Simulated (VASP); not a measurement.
# Pd3PtSe8 (P-1) in VASP: single point with PBE

Aim: the single point of Pd3PtSe8 with PBE.

All numbers are computed with VASP 6.6.1; they aren't measurements. Logs are shortened: lines on timing, memory, paths and dates and some standing lists are left out, and cuts for length are marked.

## (1) The cell of the first run

The typed cell holds 12 atoms: a = 5.765 Å, b = 5.924 Å, c = 8.959 Å, α = 90.36°, β = 90.36°, γ = 90.02°.

## (2) Single point, PBE

The input, INCAR:

```
ALGO = Normal ; EDIFF = 1E-6
ENCUT = 520 ; GGA = PE
ISIF = 2 ; ISMEAR = 0
LASPH = T ; LCHARG = F
LREAL = F ; LWAVE = F
NBANDS = 56 ; NELM = 80
PREC = Accurate ; SIGMA = 0.1
```

The input, KPOINTS:

```
k-points
0
Gamma
  4 4 2
```

The input, POSCAR:

```
Pd3PtSe8
1.0
    5.7653840000      0.0000000000      0.0000000000
   -0.0016998000      5.9240538000      0.0000000000
   -0.0563853000     -0.0565638000      8.9590874000
Pd Pt Se
3 1 8
Direct
    0.0000000000      0.0000000000      0.0000000000
    0.5000000000      0.0000000000      0.5000000000
    0.5000000000      0.5000000000      0.0000000000
    0.0000000000      0.5000000000      0.5000000000
    0.1115430000      0.8791410000      0.5831220000
    0.3896670000      0.1205450000      0.0825780000
    0.6127730000      0.6191720000      0.4175790000
    0.8881470000      0.3795360000      0.9174620000
    0.8884570000      0.1208590000      0.4168780000
    0.6103330000      0.8794550000      0.9174220000
    0.3872270000      0.3808280000      0.5824210000
    0.1118530000      0.6204640000      0.0825380000
```

Potentials or basis: VASP PAW PBE potentials, release 64 (Pd, Pt, Se).

On the command line:

```bash
$ cat potpaw_PBE.64/Pd/POTCAR potpaw_PBE.64/Pt/POTCAR potpaw_PBE.64/Se/POTCAR > POTCAR
$ mpirun -np 1 vasp_std > vasp.out
```

OUTCAR:

```text
EDIFF = 1E-6
   ENCUT = 520
   GGA = PE
   ISIF = 2
   ISMEAR = 0
   LASPH = T
   LREAL = F
   NELM = 80
   PREC = Accurate

 ion  position               nearest neighbor table
   1  0.000  0.000  0.000-   8 2.46  12 2.46  10 2.46   6 2.46
   2  0.500  0.000  0.500-   7 2.46  11 2.46   9 2.47   5 2.47
   3  0.500  0.500  0.000-   6 2.46  10 2.46  12 2.47   8 2.47
   4  0.000  0.500  0.500-   5 2.45   9 2.45   7 2.45  11 2.45
   5  0.112  0.879  0.583-   9 2.43   4 2.45   2 2.47
   6  0.390  0.121  0.083-  10 2.42   3 2.46   1 2.46
   7  0.613  0.619  0.418-  11 2.43   4 2.45   2 2.46
   8  0.888  0.380  0.917-  12 2.42   1 2.46   3 2.47
   9  0.888  0.121  0.417-   5 2.43   4 2.45   2 2.47
  10  0.610  0.879  0.917-   6 2.42   3 2.46   1 2.46
  11  0.387  0.381  0.582-   7 2.43   4 2.45   2 2.46
  12  0.112  0.620  0.083-   8 2.42   1 2.46   3 2.47

  LATTYP: Found a triclinic cell.
 ALAT       =    12.1903846658
 B/A-ratio  =     0.4859612068
 C/A-ratio  =     0.4729452071
 COS(alpha) =     0.0002869319
 COS(beta)  =     0.4777100362
 COS(gamma) =     0.4814582032

  Lattice vectors:

 A1 = (  -5.8234691000,   5.8674900000,   8.9590874000)
 A2 = (  -0.0016998000,   5.9240538000,   0.0000000000)
 A3 = (  -5.7653840000,   0.0000000000,   0.0000000000)

Analysis of symmetry for initial positions (statically):
=====================================================================
 Subroutine PRICEL returns:
 Original cell was already a primitive cell.

 Routine SETGRP: Setting up the symmetry group for a
 triclinic supercell.

 Subroutine GETGRP returns: Found  2 space group operations
 (whereof  2 operations were pure point group operations)
 out of a pool of  2 trial point group operations.

The static configuration has the point symmetry S_2 .

Analysis of symmetry for dynamics (positions and initial velocities):
=====================================================================
 Subroutine PRICEL returns:
 Original cell was already a primitive cell.

 Routine SETGRP: Setting up the symmetry group for a
 triclinic supercell.

 Subroutine GETGRP returns: Found  2 space group operations
 (whereof  2 operations were pure point group operations)
 out of a pool of  2 trial point group operations.

The dynamic configuration has the point symmetry S_2 .

 Subroutine INISYM returns: Found  2 space group operations
 (whereof  2 operations are pure point group operations),
 and found     1 'primitive' translations

----------------------------------------------------------------------------------------

                                     Primitive cell

  volume of cell :     305.9927

  direct lattice vectors                    reciprocal lattice vectors
     5.765384000  0.000000000  0.000000000     0.173448984  0.000049768  0.001091940
    -0.001699800  5.924053800  0.000000000     0.000000000  0.168803329  0.001065751
    -0.056385300 -0.056563800  8.959087400     0.000000000  0.000000000  0.111618512

  length of vectors
     5.765384000  5.924054044  8.959443387     0.173452429  0.168806693  0.111618512

  position of ions in fractional coordinates (direct lattice)
     0.000000000  0.000000000  0.000000000
     0.500000000  0.000000000  0.500000000
     0.500000000  0.500000000  0.000000000
     0.000000000  0.500000000  0.500000000
     0.111543000  0.879141000  0.583122000
     0.389667000  0.120545000  0.082578000
     0.612773000  0.619172000  0.417579000
     0.888147000  0.379536000  0.917462000
     0.888457000  0.120859000  0.416878000
     0.610333000  0.879455000  0.917422000
     0.387227000  0.380828000  0.582421000
     0.111853000  0.620464000  0.082538000

  ion indices of the primitive-cell ions
   primitive index   ion index
                 1           1
                 2           2
                 3           3
                 4           4
                 5           5
                 6           6
                 7           7
                 8           8
                 9           9
                10          10
                11          11
                12          12

----------------------------------------------------------------------------------------

 KPOINTS: k-points

Automatic generation of k-mesh.
 Grid dimensions read from file:
 generate k-points for:    4    4    2

 Generating k-lattice:

  Cartesian coordinates                     Fractional coordinates (reciprocal lattice)
     0.043362246  0.000012442  0.000272985     0.250000000  0.000000000  0.000000000
     0.000000000  0.042200832  0.000266438     0.000000000  0.250000000  0.000000000
     0.000000000  0.000000000  0.055809256     0.000000000  0.000000000  0.500000000

  Length of vectors
     0.043363107  0.042201673  0.055809256

  Shift w.r.t. Gamma in fractional coordinates (k-lattice)
     0.000000000  0.000000000  0.000000000

 Subroutine IBZKPT returns following result:
 ===========================================

 Found     20 irreducible k-points:

 Following reciprocal coordinates:
            Coordinates               Weight
  0.000000  0.000000  0.000000      1.000000
  0.250000 -0.000000  0.000000      2.000000
  0.500000 -0.000000  0.000000      1.000000
  0.000000  0.250000  0.000000      2.000000
  0.250000  0.250000  0.000000      2.000000
  0.500000  0.250000  0.000000      2.000000
[... 12 lines left out ...]
  0.250000  0.500000  0.500000      2.000000
  0.500000  0.500000  0.500000      1.000000
   k-points           NKPTS =     20   k-points in BZ     NKDIM =     20   number of bands    NBANDS=     56
   number of dos      NEDOS =    301   number of ions     NIONS =     12
   total plane-waves  NPLWV = 161280
   dimension x,y,z NGX =    48 NGY =   48 NGZ =   70
   dimension x,y,z NGXF=    96 NGYF=   96 NGZF=  140
   ions per type =               3   1   8
   NGX,Y,Z   is equivalent  to a cutoff of  13.84, 13.47, 12.99 a.u.
   NGXF,Y,Z  is equivalent  to a cutoff of  27.68, 26.94, 25.98 a.u.
 SYSTEM =  unknown system
   PREC   = accura    normal or accurate (medium, high low for compatibility)
   ISTART =      0    job   : 0-new  1-cont  2-samecut
   ICHARG =      2    charge: 1-file 2-atom 10-const
   ISPIN  =      1    spin polarized calculation?
   LNONCOLLINEAR =      F non collinear calculations
   LSORBIT =      F    spin-orbit coupling
   LASPH  =      T    aspherical Exc in radial PAW
   ENCUT  =  520.0 eV  38.22 Ry    6.18 a.u.  10.72 11.01 16.66*2*pi/ulx,y,z
   NELM   =     80;   NELMIN=  2; NELMDL= -5     # of ELM steps
   EDIFF  = 0.1E-05   stopping-criterion for ELM
   LREAL  =      F    real-space projection
[... 7 lines left out ...]
   TEBEG  =    0.0;   TEEND  =   0.0 temperature during run
   PSTRESS=    0.0 pullay stress
   NELECT =      88.0000    total number of electrons
   NUPDOWN=      -1.0000    fix difference up-down
   EMIN   =  10.00;   EMAX   =-10.00  energy-range for DOS
   EFERMI =   0.00;   METHOD = LEGACY
   ISMEAR =     0;   SIGMA  =   0.10  broadening in eV -4-tet -1-fermi 0-gaus
   EFERMI_NEDOS =   21; number of points for ismear=-14 and -15
   IALGO  =     38    algorithm
   IMIX   =      4    mixing-type and parameters
     AMIX     =   0.40;   BMIX     =  1.00
     AMIX_MAG =   1.60;   BMIX_MAG =  1.00
  volume/ion in A,a.u.               =      25.50       172.08
  Fermi-wavevector in a.u.,A,eV,Ry     =   1.080601  2.042040 15.887504  1.167699
  Thomas-Fermi vector in A             =   2.216596
   LORBIT       =      0    0 simple, 1 ext, 2 COOP (PROOUT), +10 PAW based schemes
   GGA     = PE    functional components
   LHFCALC =     F    Hartree Fock is set to
   AEXX    =    0.0000 exact exchange contribution
   IVDW    =     0    specifies the selected vdW correction
   LEPSILON=     F    determine dielectric tensor
   LRPA    =     F    only Hartree local field effects (RPA)
 non-spin polarized calculation
 Gauss-broadening in eV      SIGMA  =   0.10
  energy-cutoff  :      520.00
  volume of cell :      305.99
 maximum number of plane-waves:      8262
 NGX is ok and might be reduce to    48
   NGX = 21   NGY = 23   NGZ = 33

 number of electron      87.9999999 magnetization

 Free energy of the ion-electron system (eV)
  ---------------------------------------------------
  ext. energy  EPLUGINS =         0.00000000
  ---------------------------------------------------
  free energy    TOTEN  =       -53.25522263 eV

  energy without entropy =      -53.25522263  energy(sigma->0) =      -53.25522263

 E-fermi :   3.7788     XC(G=0):  -9.2161

 val. band max:        3.3794195821   @ k =   0.2500  -0.0000   0.0000
 cond. band min:       4.1750952321   @ k =   0.2500   0.5000   0.0000
 fundamental gap:      0.7956756500
 Fermi energy:         3.7788109141

 k-point     1 :       0.0000    0.0000    0.0000
  band No.  band energies     occupation
      1     -11.6665      2.00000
      2     -11.4444      2.00000
      3     -10.7209      2.00000
      4     -10.6017      2.00000
      5      -8.7717      2.00000
      6      -8.5330      2.00000
[... 48 lines left out ...]
     55       8.1091      0.00000
     56       8.2953      0.00000

 k-point     2 :       0.2500   -0.0000    0.0000
  band No.  band energies     occupation
      1     -11.5041      2.00000
      2     -11.3021      2.00000
      3     -10.7981      2.00000
      4     -10.6891      2.00000
      5      -8.8228      2.00000
      6      -8.5829      2.00000
[... 48 lines left out ...]
     55       8.6225      0.00000
     56       8.8053      0.00000
[... 1001 lines left out ...]
     55       8.1195      0.00000
     56       8.1441      0.00000

 k-point    20 :       0.5000    0.5000    0.5000
  band No.  band energies     occupation
      1     -10.9011      2.00000
      2     -10.8997      2.00000
      3     -10.8228      2.00000
      4     -10.8187      2.00000
      5      -9.1818      2.00000
      6      -9.0426      2.00000
[... 48 lines left out ...]
     55       8.1969      0.00000
     56       8.2270      0.00000

------------------------ aborting loop because EDIFF is reached ----------------------------------------

  FORCE on cell =-STRESS in cart. coord.  units (eV):
  Direction    XX          YY          ZZ          XY          YZ          ZX
  --------------------------------------------------------------------------------------
  -------------------------------------------------------------------------------------
  Total        0.0729431      0.1171939      0.1092937     -0.0201741     -0.0034271      0.0005442
  in kB        0.3819300      0.6136270      0.5722617     -0.1056316     -0.0179444      0.0028493
  external PRESSURE =       0.5226062 kB  Pullay stress =       0.0000000 kB

 VOLUME and BASIS-vectors are now :
 -----------------------------------------------------------------------------
  energy-cutoff  :      520.00
  volume of cell :      305.99
      direct lattice vectors                 reciprocal lattice vectors
     5.765384000  0.000000000  0.000000000     0.173448984  0.000049768  0.001091940
    -0.001699800  5.924053800  0.000000000     0.000000000  0.168803329  0.001065751
    -0.056385300 -0.056563800  8.959087400     0.000000000  0.000000000  0.111618512

 POSITION                                       TOTAL-FORCE (eV/Angst)
 -----------------------------------------------------------------------------------
      0.00000      0.00000      0.00000         0.000000      0.000000      0.000000
      2.85450     -0.02828      4.47954         0.000000      0.000000      0.000000
      2.88184      2.96203      0.00000         0.000000      0.000000      0.000000
     -0.02904      2.93375      4.47954         0.000000      0.000000      0.000000
      0.60871      5.17509      5.22424         0.005759     -0.002181      0.014642
      2.24172      0.70944      0.73982        -0.007641      0.005352      0.015598
      3.50827      3.64439      3.74113         0.007322      0.007846     -0.016963
      5.06813      2.19650      8.21962        -0.009955     -0.009099     -0.017475
      5.09858      0.69240      3.73485        -0.005759      0.002181     -0.014642
      3.46558      5.15805      8.21926         0.007641     -0.005352     -0.015598
      2.19903      2.22310      5.21796        -0.007322     -0.007846      0.016963
      0.63917      3.67099      0.73947         0.009955      0.009099      0.017475
 -----------------------------------------------------------------------------------
    total drift:                               -0.000000     -0.000000      0.000000

  FREE ENERGIE OF THE ION-ELECTRON SYSTEM (eV)
  ---------------------------------------------------
  free  energy   TOTEN  =       -53.2552226294 eV

  energy  without entropy=      -53.2552226283  energy(sigma->0) =      -53.25522263
```

Run time: 6.1 min. Hardware: 1 thread of AMD EPYC 7R13, shared host; peak memory 0.6 GiB.

Results:

```yaml
Free_energy: -53.2552 eV
Pressure: 0.1 GPa
Largest_force: 0.022 eV/Å
Band_gap_on_the_k_mesh: 0.80 eV, indirect (least direct gap 1.13 eV)
```

Forces on the atoms (eV/Å):
```
Pd   0.000  0.000  0.000
Pd   0.000  0.000  0.000
Pd   0.000  0.000  0.000
Pt   0.000  0.000  0.000
Se   0.006 -0.002  0.015
Se  -0.008  0.005  0.016
Se   0.007  0.008 -0.017
Se  -0.010 -0.009 -0.017
Se  -0.006  0.002 -0.015
Se   0.008 -0.005 -0.016
Se  -0.007 -0.008  0.017
Se   0.010  0.009  0.017
```

Levels at points of the mesh, in eV from the valence-band top:
| k point | band 42 | band 43 | band 44 | band 45 | band 46 | band 47 |
| --- | --- | --- | --- | --- | --- | --- |
| (0.00, 0.00, 0.00) | -0.78 | -0.71 | -0.01 | 1.49 | 1.52 | 1.68 |
| (0.50, 0.00, 0.00) | -0.36 | -0.32 | -0.22 | 1.09 | 1.28 | 1.34 |
| (0.00, 0.50, 0.00) | -0.42 | -0.36 | -0.24 | 1.24 | 1.38 | 1.39 |
| (0.50, 0.50, 0.00) | -0.76 | -0.67 | -0.64 | 0.97 | 0.98 | 0.98 |
| (0.00, 0.00, 0.50) | -0.94 | -0.55 | -0.52 | 1.24 | 1.47 | 1.60 |
| (0.50, 0.00, 0.50) | -0.47 | -0.46 | -0.34 | 1.02 | 1.16 | 1.17 |
| (0.00, 0.50, 0.50) | -0.61 | -0.60 | -0.52 | 1.11 | 1.19 | 1.21 |
| (0.50, 0.50, 0.50) | -1.09 | -1.02 | -1.00 | 1.03 | 1.04 | 1.07 |

Caveat: spin-orbit coupling is left out, which moves the levels of the heavy elements. A k mesh can miss the band edges.
